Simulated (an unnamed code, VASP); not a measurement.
One calculation of EuAlTe, two programs

```
CELL_PARAMETERS angstrom
4.83668 0.00000 0.00000
0.00000 4.83668 0.00000
0.00000 0.00000 8.62680
ATOMIC_POSITIONS crystal
Eu 0.25000 0.25000 0.61800
Eu 0.75000 0.75000 0.38200
Te 0.25000 0.25000 0.21700
Te 0.75000 0.75000 0.78300
Al 0.75000 0.25000 0.00000
Al 0.25000 0.75000 0.00000
```

Alike in both runs: task single point; functional PBE; k mesh 5 × 5 × 3; occupations gaussian, width 0.1529 eV; collinear spin; Hubbard terms Eu f U = 2.96 eV.

|  | VASP | unnamed code |
| --- | --- | --- |
| version | VASP 6.6.1 | unnamed code |
| potentials or method | VASP PAW PBE potentials, release 64 (Eu, Te, Al), cutoff 520 eV | PAW plane waves |
| valence electrons in the cell | 52 | 72 |

The unnamed code gave:

| Property | Result |
| --- | --- |
| pressure (GPa) | -1.3 |
| traceless stress, the component that is largest in VASP (GPa) | 0.90 |
| rms of the force components (eV/Å) | 0.538 |
| net moment per atom (μB) | 2.56 |
| size of the moment on the site where the two differ most (μB) | 7.10 |

**Question.** What did VASP give for the same quantities?

**Answer.** Pressure (GPa): -1.3; traceless stress, the component that is largest in VASP (GPa): 0.90; rms of the force components (eV/Å): 0.541; net moment per atom (μB): 2.55; size of the moment on the site where the two differ most (μB): 6.80.

Site moments also hang on the region over which each program counts them. The programs project onto different local orbitals, so the same U acts differently, and such runs can settle in different states. Atom by atom the forces differ by 0.003 eV/Å (rms over components). VASP's potentials hold 52 valence electrons a cell and the unnamed code's 72, so a difference there can come from the potentials and not from the codes. The unnamed code's warnings: filled band counts differ across k points.

Spin-orbit coupling is off throughout.

Time and hardware:

- unnamed code: 108 s of wall time on 1 thread of an Arm Neoverse V1, started by `dft run input.yaml --threads 1 --pin off --max-ram 2560MiB --backend cpu --events-out ev --progress --plain --runs-dir out`.

Each time is that of a single run on a shared host, so it is rough. A time includes anything else that the run computed. The unnamed code was a development build. These times show the scale of the cost.
